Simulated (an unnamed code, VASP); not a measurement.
## One calculation of Mo, two programs

INCAR

```
SYSTEM = Mo
PREC = Accurate ; ENCUT = 520
EDIFF = 1E-6 ; ISMEAR = 0
SIGMA = 0.15 ; LREAL = .FALSE.
LASPH = .TRUE. ; NELM = 100
ALGO = Fast ; ISIF = 2
LWAVE = .FALSE. ; LCHARG = .FALSE.
GGA = PS ; NBANDS = 13
```

KPOINTS

```
regular mesh
0
G
  22 22 22
  0 0 0
```

Contents of POSCAR:

```
Mo
1.0
   -1.6652600000      1.5710000000      1.5710000000
    1.6652600000     -1.5710000000      1.5710000000
    1.6652600000      1.5710000000     -1.5710000000
Mo
1
Direct
    0.0000000000      0.0000000000      0.0000000000
```

Input for the unnamed code:

```yaml
crystal:
  lattice:
    - [-1.66526, 1.571, 1.571]
    - [1.66526, -1.571, 1.571]
    - [1.66526, 1.571, -1.571]
  atoms:
    - { symbol: Mo, position: [0.0, 0.0, 0.0] }
basis:
  ecutwfc: 420
kpoints:
  mp_grid: { grid: [22, 22, 22] }
hamiltonian:
  xc: pbesol
scf:
  occupations: { method: gaussian, width: 0.15 }
output:
  forces: true
  stress: true
  eigenvalues: true
```

Change from the starting cell: strain +0.0600 x Voigt [1, 0, 0, 0, 0, 0], atoms carried along.

Alike in both runs: task single point; functional PBEsol; k mesh 22 × 22 × 22; occupations gaussian, width 0.15 eV; no spin polarisation.

```csv
,VASP,unnamed code
version,VASP 6.6.1,unnamed code
potentials or method,"VASP PAW PBE potentials, release 64 (Mo_sv)","scalar-relativistic, plane waves, PAW"
plane-wave cutoff (eV),520,420
valence electrons in the cell,14,14
```

VASP gave:

| Item | Value |
| --- | --- |
| gap on the k mesh at the Fermi level (eV) | none |
| pressure (GPa) | -16.1 |
| traceless stress, the component that is largest in VASP (GPa) | -9.88 |

What did the unnamed code give for the same quantities?

gap on the k mesh at the Fermi level (eV): none; pressure (GPa): -16.5; traceless stress, the component that is largest in VASP (GPa): -9.89.

VASP's potentials were made for PBE, not for PBEsol. A gap of «none» marks a metal or a gap that the smearing closes. The functional is the same, so the differences come from potentials, cutoffs and numerics.
